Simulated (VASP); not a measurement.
# Ru (P6_3/mmc) in VASP: notebook, part 2 of 2

VASP 6.6.1. Earlier steps stand in the parts before.

**3. Electric field gradients, PBEsol**

Input file INCAR:

```
SYSTEM = Ru
  ALGO = Normal
  EDIFF = 1E-8
  ENCUT = 400
  GGA = PS
  GGA_COMPAT = .False.
  ISIF = 2
  ISMEAR = -1
  LASPH = .True.
  LCHARG = .False.
  LEFG = .True.
  LREAL = .False.
  LWAVE = .False.
  NBANDS = 21
  NELM = 120
  PREC = Accurate
  SIGMA = 0.05
```

Input file KPOINTS:

```
k-points
0
Gamma
  5 5 3
  0 0 0
```

Input file POSCAR:

```
Ru
1.0
    2.7058000000      0.0000000000      0.0000000000
   -1.3529000000      2.3432915376      0.0000000000
    0.0000000000      0.0000000000      4.2819000000
Ru
2
Direct
    0.3333333333      0.6666666667      0.2500000000
    0.6666666667      0.3333333333      0.7500000000
```

Potentials or basis: VASP PAW PBE potentials, release 64 (Ru_pv).

On the command line:

```
$ cat potpaw_PBE.64/Ru_pv/POTCAR > POTCAR
$ mpirun -np 1 vasp_std > vasp.out
```

OUTCAR:

```text
SYSTEM = Ru
   EDIFF = 1E-8
   ENCUT = 400
   GGA = PS
   ISIF = 2
   ISMEAR = -1
   LASPH = .True.
   LREAL = .False.
   NELM = 120
   PREC = Accurate

 ion  position               nearest neighbor table
   1  0.333  0.667  0.250-   2 2.65   2 2.65   2 2.65   2 2.65   2 2.65   2 2.65
   2  0.667  0.333  0.750-   1 2.65   1 2.65   1 2.65   1 2.65   1 2.65   1 2.65

  LATTYP: Found a hexagonal cell.
 ALAT       =     2.7058000000
 C/A-ratio  =     1.5824894671

  Lattice vectors:

 A1 = (   2.7058000000,   0.0000000000,   0.0000000000)
 A2 = (  -1.3529000000,   2.3432915376,   0.0000000000)
 A3 = (   0.0000000000,   0.0000000000,   4.2819000000)

Analysis of symmetry for initial positions (statically):
=====================================================================
 Subroutine PRICEL returns:
 Original cell was already a primitive cell.

 Routine SETGRP: Setting up the symmetry group for a
 hexagonal supercell.

 Subroutine GETGRP returns: Found 24 space group operations
 (whereof 12 operations were pure point group operations)
 out of a pool of 24 trial point group operations.

The static configuration has the point symmetry D_3d.
 The point group associated with its full space group is D_6h.

Analysis of symmetry for dynamics (positions and initial velocities):
=====================================================================
 Subroutine PRICEL returns:
 Original cell was already a primitive cell.

 Routine SETGRP: Setting up the symmetry group for a
 hexagonal supercell.

 Subroutine GETGRP returns: Found 24 space group operations
 (whereof 12 operations were pure point group operations)
 out of a pool of 24 trial point group operations.

The dynamic configuration has the point symmetry D_3d.
 The point group associated with its full space group is D_6h.

 Subroutine INISYM returns: Found 24 space group operations
 (whereof 12 operations are pure point group operations),
 and found     1 'primitive' translations

----------------------------------------------------------------------------------------

                                     Primitive cell

  volume of cell :      27.1493

  direct lattice vectors                    reciprocal lattice vectors
     2.705800000  0.000000000  0.000000000     0.369576465  0.213375072  0.000000000
    -1.352900000  2.343291538  0.000000000     0.000000000  0.426750144  0.000000000
     0.000000000  0.000000000  4.281900000     0.000000000  0.000000000  0.233541185

  length of vectors
     2.705800000  2.705800000  4.281900000     0.426750144  0.426750144  0.233541185

  position of ions in fractional coordinates (direct lattice)
     0.333333333  0.666666667  0.250000000
     0.666666667  0.333333333  0.750000000

  ion indices of the primitive-cell ions
   primitive index   ion index
                 1           1
                 2           2

----------------------------------------------------------------------------------------

[... 59 lines left out ...]
   NFREE  =      0    steps in history (QN), initial steepest desc. (CG)
   ISIF   =      2    stress and relaxation
   ISYM   =      2    0-nonsym 1-usesym 2-fastsym
   POTIM  = 0.5000    time-step for ionic-motion
   TEBEG  =    0.0;   TEEND  =   0.0 temperature during run
   PSTRESS=    0.0 pullay stress
   NELECT =      28.0000    total number of electrons
   NUPDOWN=      -1.0000    fix difference up-down
   EMIN   =  10.00;   EMAX   =-10.00  energy-range for DOS
   EFERMI =   0.00;   METHOD = LEGACY
   ISMEAR =    -1;   SIGMA  =   0.05  broadening in eV -4-tet -1-fermi 0-gaus
   EFERMI_NEDOS =   21; number of points for ismear=-14 and -15
   IALGO  =     38    algorithm
   IMIX   =      4    mixing-type and parameters
     AMIX     =   0.40;   BMIX     =  1.00
     AMIX_MAG =   1.60;   BMIX_MAG =  1.00
  volume/ion in A,a.u.               =      13.57        91.61
  Fermi-wavevector in a.u.,A,eV,Ry     =   1.654022  3.125649 37.222674  2.735789
  Thomas-Fermi vector in A             =   2.742361
   LORBIT       =      0    0 simple, 1 ext, 2 COOP (PROOUT), +10 PAW based schemes
   GGA     = PS    functional components
   LHFCALC =     F    Hartree Fock is set to
   AEXX    =    0.0000 exact exchange contribution
   IVDW    =     0    specifies the selected vdW correction
   LEPSILON=     F    determine dielectric tensor
   LRPA    =     F    only Hartree local field effects (RPA)
 non-spin polarized calculation
  energy-cutoff  :      400.00
  volume of cell :       27.15
 maximum number of plane-waves:       511
 NGX is ok and might be reduce to    18

 number of electron      28.0000007 magnetization

 Free energy of the ion-electron system (eV)
  ---------------------------------------------------
  ext. energy  EPLUGINS =         0.00000000
  ---------------------------------------------------
  free energy    TOTEN  =       -20.34334071 eV

  energy without entropy =      -20.32692146  energy(sigma->0) =      -20.33513108

 E-fermi :  12.8100     XC(G=0): -14.2685

 val. band max:       12.8068613846   @ k =   0.4000   0.0000   0.3333
 cond. band min:      12.9340079081   @ k =   0.2000   0.0000   0.3333
 fundamental gap:      0.1271465234
 Fermi energy:        12.8100460471

 k-point     1 :       0.0000    0.0000    0.0000
  band No.  band energies     occupation
      1     -30.7976      2.00000
      2     -29.8706      2.00000
      3     -29.8706      2.00000
      4     -29.6994      2.00000
      5     -29.6994      2.00000
      6     -29.6417      2.00000
[... 229 lines left out ...]
     20      23.1724      0.00000
     21      23.7806      0.00000

------------------------ aborting loop because EDIFF is reached ----------------------------------------

  FORCE on cell =-STRESS in cart. coord.  units (eV):
  Direction    XX          YY          ZZ          XY          YZ          ZX
  --------------------------------------------------------------------------------------
  -------------------------------------------------------------------------------------
  Total       -1.6488919     -1.6488919     -0.7401439      0.0000000     -0.0000000      0.0000000
  in kB      -97.3070309    -97.3070310    -43.6785513      0.0000000     -0.0000000      0.0000000
  external PRESSURE =     -79.4308711 kB  Pullay stress =       0.0000000 kB

 VOLUME and BASIS-vectors are now :
 -----------------------------------------------------------------------------
  energy-cutoff  :      400.00
  volume of cell :       27.15
      direct lattice vectors                 reciprocal lattice vectors
     2.705800000  0.000000000  0.000000000     0.369576465  0.213375072  0.000000000
    -1.352900000  2.343291538  0.000000000     0.000000000  0.426750144  0.000000000
     0.000000000  0.000000000  4.281900000     0.000000000  0.000000000  0.233541185

 POSITION                                       TOTAL-FORCE (eV/Angst)
 -----------------------------------------------------------------------------------
     -0.00000      1.56219      1.07048         0.000000     -0.000000      0.000000
      1.35290      0.78110      3.21143        -0.000000      0.000000      0.000000
 -----------------------------------------------------------------------------------
    total drift:                               -0.000000      0.000000     -0.000000

  FREE ENERGIE OF THE ION-ELECTRON SYSTEM (eV)
  ---------------------------------------------------
  free  energy   TOTEN  =       -20.3433407097 eV

  energy  without entropy=      -20.3269214564  energy(sigma->0) =      -20.33513108

 Electric field gradients (V/A^2)
---------------------------------------------------------------------
 ion       V_xx      V_yy      V_zz      V_xy      V_xz      V_yz
---------------------------------------------------------------------
   1      10.864    10.863   -21.728    -0.001     0.000    -0.000
   2      10.864    10.863   -21.728    -0.001    -0.000     0.000
---------------------------------------------------------------------

 Electric field gradients after diagonalization (V/A^2)
 (convention: |V_zz| > |V_xx| > |V_yy|)
----------------------------------------------------------------------
 ion       V_xx      V_yy      V_zz     asymmetry (V_yy - V_xx)/ V_zz
----------------------------------------------------------------------
   1      10.865    10.863   -21.728       0.000
   2      10.865    10.863   -21.728       0.000
----------------------------------------------------------------------

           NMR quadrupolar parameters

 Cq : quadrupolar parameter    Cq=e*Q*V_zz/h
 eta: asymmetry parameters     (V_yy - V_xx)/ V_zz
 Q  : nuclear electric quadrupole moment in mb (millibarn)
----------------------------------------------------------------------
 ion       Cq(MHz)       eta       Q (mb)
----------------------------------------------------------------------
   1      -0.053       0.000       1.000
   2      -0.053       0.000       1.000
----------------------------------------------------------------------
```

It took 6.2 s on 1 thread of Intel Xeon 8481C, shared host; peak memory 0.12 GiB.

Results:

* Free energy: -20.3433 eV
* Pressure: -7.9 GPa
* Band gap on the k mesh: zero (bands 14 and 15 overlap by 2.39 eV)
* Largest electric field gradient by atom: Ru -21.7 V/Å²

Levels at points of the mesh, in eV from the Fermi level:
```tsv
k point	band 12	band 13	band 14	band 15	band 16	band 17
(0.00, 0.00, 0.00)	-1.98	-1.98	-1.43	-1.43	1.14	1.17
```

Electric field gradients, principal values (V/Å²):
| atom | least | middle | greatest (by size) |
| --- | --- | --- | --- |
| 1 Ru | 10.863 | 10.865 | -21.728 |
| 2 Ru | 10.863 | 10.865 | -21.728 |

Caveat: the k points lie up to 0.54 Å⁻¹ apart, too coarse for converged energies and pressures of a metal; without QUAD_EFG the Cq values of the log hold for a quadrupole moment of 1 mb, not for the nuclei; the PAW data sets were made with another functional, which shifts forces and pressure a little.

**4. Electric field gradients, PBEsol**

Input file INCAR:

```
  ALGO = Normal
  EDIFF = 1E-8
  ENCUT = 400
  GGA = PS
  GGA_COMPAT = F
  ISIF = 2
  ISMEAR = -1
  LASPH = T
  LCHARG = F
  LEFG = T
  LREAL = F
  LWAVE = F
  NBANDS = 21
  NELM = 120
  PREC = Accurate
  SIGMA = 0.05
```

Input file KPOINTS:

```
k-points
0
Gamma
  6 6 4
```

POSCAR is that of step 3.

Potentials or basis: VASP PAW PBE potentials, release 64 (Ru_pv).

On the command line:

```
$ cat potpaw_PBE.64/Ru_pv/POTCAR > POTCAR
$ mpirun -np 1 vasp_std > vasp.out
```

OUTCAR:

```text
EDIFF = 1E-8
   ENCUT = 400
   GGA = PS
   ISIF = 2
   ISMEAR = -1
   LASPH = T
   LREAL = F
   NELM = 120
   PREC = Accurate

 ion  position               nearest neighbor table
   1  0.333  0.667  0.250-   2 2.65   2 2.65   2 2.65   2 2.65   2 2.65   2 2.65
   2  0.667  0.333  0.750-   1 2.65   1 2.65   1 2.65   1 2.65   1 2.65   1 2.65

  LATTYP: Found a hexagonal cell.
 ALAT       =     2.7058000000
 C/A-ratio  =     1.5824894671

  Lattice vectors:

 A1 = (   2.7058000000,   0.0000000000,   0.0000000000)
 A2 = (  -1.3529000000,   2.3432915376,   0.0000000000)
 A3 = (   0.0000000000,   0.0000000000,   4.2819000000)

Analysis of symmetry for initial positions (statically):
=====================================================================
 Subroutine PRICEL returns:
 Original cell was already a primitive cell.

 Routine SETGRP: Setting up the symmetry group for a
 hexagonal supercell.

 Subroutine GETGRP returns: Found 24 space group operations
 (whereof 12 operations were pure point group operations)
 out of a pool of 24 trial point group operations.

The static configuration has the point symmetry D_3d.
 The point group associated with its full space group is D_6h.

Analysis of symmetry for dynamics (positions and initial velocities):
=====================================================================
 Subroutine PRICEL returns:
 Original cell was already a primitive cell.

 Routine SETGRP: Setting up the symmetry group for a
 hexagonal supercell.

 Subroutine GETGRP returns: Found 24 space group operations
 (whereof 12 operations were pure point group operations)
[... 153 lines left out ...]

 k-point     1 :       0.0000    0.0000    0.0000
  band No.  band energies     occupation
      1     -30.9013      2.00000
      2     -29.9510      2.00000
      3     -29.9510      2.00000
      4     -29.7803      2.00000
      5     -29.7803      2.00000
      6     -29.7513      2.00000
[... 493 lines left out ...]
     20      22.9831      0.00000
     21      23.4129      0.00000

------------------------ aborting loop because EDIFF is reached ----------------------------------------

  FORCE on cell =-STRESS in cart. coord.  units (eV):
  Direction    XX          YY          ZZ          XY          YZ          ZX
  --------------------------------------------------------------------------------------
  -------------------------------------------------------------------------------------
  Total       -0.7023196     -0.7023196     -1.8140154     -0.0000000      0.0000000      0.0000000
  in kB      -41.4464043    -41.4464043   -107.0515656     -0.0000000      0.0000000      0.0000000
  external PRESSURE =     -63.3147914 kB  Pullay stress =       0.0000000 kB

 VOLUME and BASIS-vectors are now :
 -----------------------------------------------------------------------------
  energy-cutoff  :      400.00
  volume of cell :       27.15
      direct lattice vectors                 reciprocal lattice vectors
     2.705800000  0.000000000  0.000000000     0.369576465  0.213375072  0.000000000
    -1.352900000  2.343291538  0.000000000     0.000000000  0.426750144  0.000000000
     0.000000000  0.000000000  4.281900000     0.000000000  0.000000000  0.233541185

 POSITION                                       TOTAL-FORCE (eV/Angst)
 -----------------------------------------------------------------------------------
     -0.00000      1.56219      1.07048        -0.000000     -0.000000      0.000000
      1.35290      0.78110      3.21143         0.000000      0.000000      0.000000
 -----------------------------------------------------------------------------------
    total drift:                               -0.000000      0.000000     -0.000000

  FREE ENERGIE OF THE ION-ELECTRON SYSTEM (eV)
  ---------------------------------------------------
  free  energy   TOTEN  =       -20.2693387809 eV

  energy  without entropy=      -20.2456416363  energy(sigma->0) =      -20.25749021

 Electric field gradients (V/A^2)
---------------------------------------------------------------------
 ion       V_xx      V_yy      V_zz      V_xy      V_xz      V_yz
---------------------------------------------------------------------
   1       4.781     4.780    -9.561    -0.001     0.000    -0.000
   2       4.781     4.780    -9.561    -0.001    -0.000     0.000
---------------------------------------------------------------------

 Electric field gradients after diagonalization (V/A^2)
 (convention: |V_zz| > |V_xx| > |V_yy|)
----------------------------------------------------------------------
 ion       V_xx      V_yy      V_zz     asymmetry (V_yy - V_xx)/ V_zz
----------------------------------------------------------------------
   1       4.782     4.779    -9.561       0.000
   2       4.782     4.779    -9.561       0.000
----------------------------------------------------------------------

           NMR quadrupolar parameters

 Cq : quadrupolar parameter    Cq=e*Q*V_zz/h
 eta: asymmetry parameters     (V_yy - V_xx)/ V_zz
 Q  : nuclear electric quadrupole moment in mb (millibarn)
----------------------------------------------------------------------
 ion       Cq(MHz)       eta       Q (mb)
----------------------------------------------------------------------
   1      -0.023       0.000       1.000
   2      -0.023       0.000       1.000
----------------------------------------------------------------------
```

OSZICAR:

```text
N       E                     dE             d eps       ncg     rms          rms(c)
DAV:   1     0.240767284954E+03    0.24077E+03   -0.15421E+04   890   0.122E+03
DAV:   2    -0.171276290126E+02   -0.25789E+03   -0.24972E+03   897   0.395E+02
DAV:   3    -0.218420148897E+02   -0.47144E+01   -0.46839E+01  1047   0.600E+01
DAV:   4    -0.218797051349E+02   -0.37690E-01   -0.37601E-01  1074   0.517E+00
DAV:   5    -0.218803837189E+02   -0.67858E-03   -0.67532E-03  1020   0.604E-01    0.194E+01
DAV:   6    -0.203535895372E+02    0.15268E+01   -0.34079E+00  1027   0.181E+01    0.482E+00
DAV:   7    -0.202796495391E+02    0.73940E-01   -0.54202E-01  1012   0.495E+00    0.101E+00
DAV:   8    -0.202696161699E+02    0.10033E-01   -0.19991E-02   962   0.121E+00    0.252E-01
DAV:   9    -0.202693264461E+02    0.28972E-03   -0.43837E-04  1025   0.216E-01    0.304E-02
DAV:  10    -0.202693407522E+02   -0.14306E-04   -0.40088E-05   985   0.627E-02    0.161E-02
DAV:  11    -0.202693388914E+02    0.18608E-05   -0.78176E-06   987   0.268E-02    0.942E-04
DAV:  12    -0.202693387609E+02    0.13057E-06   -0.90428E-08  1022   0.259E-03    0.739E-04
DAV:  13    -0.202693387786E+02   -0.17726E-07   -0.87135E-10   581   0.254E-04    0.167E-04
DAV:  14    -0.202693387809E+02   -0.22669E-08   -0.18592E-10   521   0.110E-04
   1 F= -.20269339E+02 E0= -.20257490E+02  d E =-.236971E-01
```

stdout:

```text
POSCAR found type information on POSCAR Ru
 POSCAR found :  1 types and       2 ions
 scaLAPACK will be used
 -----------------------------------------------------------------------------
|                                                                             |
|                                                                             |
|     You enforced a specific xc type in the INCAR file but a different       |
|     I HOPE YOU KNOW WHAT YOU ARE DOING!                                     |
|                                                                             |
 -----------------------------------------------------------------------------

 LDA part: xc-table for (Slater+PW92), standard interpolation
 POSCAR, INCAR and KPOINTS ok, starting setup
 FFT: planning ... GRIDC
 FFT: planning ... GRID_SOFT
 FFT: planning ... GRID
 WAVECAR not read
 entering main loop
ion   1

ion   2
```

Wall time 12 s (1 thread of Intel Xeon 8481C, shared host); peak memory 0.12 GiB.

What came out:

```
Free energy                             : -20.2693 eV
Pressure                                : -6.3 GPa
Band gap on the k mesh                  : zero (bands 14 and 15 overlap by 2.83 eV)
Largest electric field gradient by atom : Ru -9.6 V/Å²
```

Stress tensor (GPa, compression positive):
```
 -4.14   0.00   0.00
  0.00  -4.14   0.00
  0.00   0.00 -10.71
```

Electric field gradients, principal values (V/Å²):
| atom | least | middle | greatest (by size) |
| --- | --- | --- | --- |
| 1 Ru | 4.779 | 4.782 | -9.561 |
| 2 Ru | 4.779 | 4.782 | -9.561 |

Caveat: the k points lie up to 0.45 Å⁻¹ apart, too coarse for converged energies and pressures of a metal; without QUAD_EFG the Cq values of the log hold for a quadrupole moment of 1 mb, not for the nuclei; the PAW data sets were made with another functional, which shifts forces and pressure a little.

**5. The runs side by side**

| level | potentials or basis | k mesh | gap on the mesh (eV) | pressure (GPa) |
| --- | --- | --- | --- | --- |
| LDA | VASP PAW LDA potentials, release 64 (Ru_pv) | 14 × 14 × 8 | none | -12.3 |
| PBEsol | VASP PAW PBE potentials, release 64 (Ru_pv) | 5 × 5 × 3 | none | -7.9 |
| PBEsol | VASP PAW PBE potentials, release 64 (Ru_pv) | 6 × 6 × 4 | none | -6.3 |

Alike in all rows: task electric field gradients; no spin polarisation; cell as given; cutoff (eV) 400; smearing fermi-dirac 0.05 eV.

Caveats: some runs use coarse meshes; the PAW data sets were made with another functional, which shifts forces and pressure a little (at least some runs); the cell stands under tension (at least some runs).

Total energies depend on the potentials used, so only differences within one code and one set of settings carry meaning.

The gap in the log of VASP goes by the Fermi energy; the results here count the filled bands.